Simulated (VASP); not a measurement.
Set up this calculation in VASP 6.6.1, as the native input.

```yaml
Task: single point
Functional: LDA
Potentials_or_basis: VASP PAW LDA potentials, release 64 (Y_sv, N)
Cutoff: 600 eV
k_mesh: 6 × 6 × 6
Occupations: gaussian, width 0.1 eV
Spin: no spin polarisation
Dipole_correction: no
Further_INCAR_settings: ALGO = Normal; EDIFF = 1e-06; NBANDS = 15
```

The structure of YN lies in POSCAR:

```
YN
1.0
    0.0000000000      2.6479930000      2.6479930000
    2.6479930000      0.0000000000      2.6479930000
    2.6479930000      2.6479930000      0.0000000000
Y N
1 1
Direct
    0.0000000000      0.0000000000      0.0000000000
    0.7500000000      0.7500000000      0.7500000000
```

The input as run:

INCAR

```
ALGO     = Normal         # electronic algorithm
EDIFF    = 1E-6           # SCF threshold, eV
ENCUT    = 600            # plane-wave cutoff, eV
GGA_COMPAT= False        
ISIF     = 2              # what is computed and relaxed
ISMEAR   = 0              # smearing method
LASPH    = True           # aspherical terms in the spheres
LCHARG   = True           # write CHGCAR
LELF     = True           # ELF
LREAL    = False          # projectors in reciprocal space
LVHAR    = True         
LWAVE    = False          # write WAVECAR
NBANDS   = 15             # bands
NELM     = 120            # most SCF steps
PREC     = Accurate       # precision mode
SIGMA    = 0.1            # smearing width, eV
```

KPOINTS

```
k-points
0
Gamma
  6 6 6
```

Potentials or basis: VASP PAW LDA potentials, release 64 (Y_sv, N).

Run with:

```bash
$ cat potpaw_LDA.64/Y_sv/POTCAR potpaw_LDA.64/N/POTCAR > POTCAR
$ mpirun -np 1 vasp_std > vasp.out
```

Results of the run:

* Pressure: -7.0 GPa
* Band gap on the k mesh: 1.95 eV, indirect (least direct gap 2.12 eV)

Wall time 5.4 s on 1 thread of AMD EPYC 9R45 96-Core Processor (Zen 5) (shared host), peak memory 0.14 GiB.
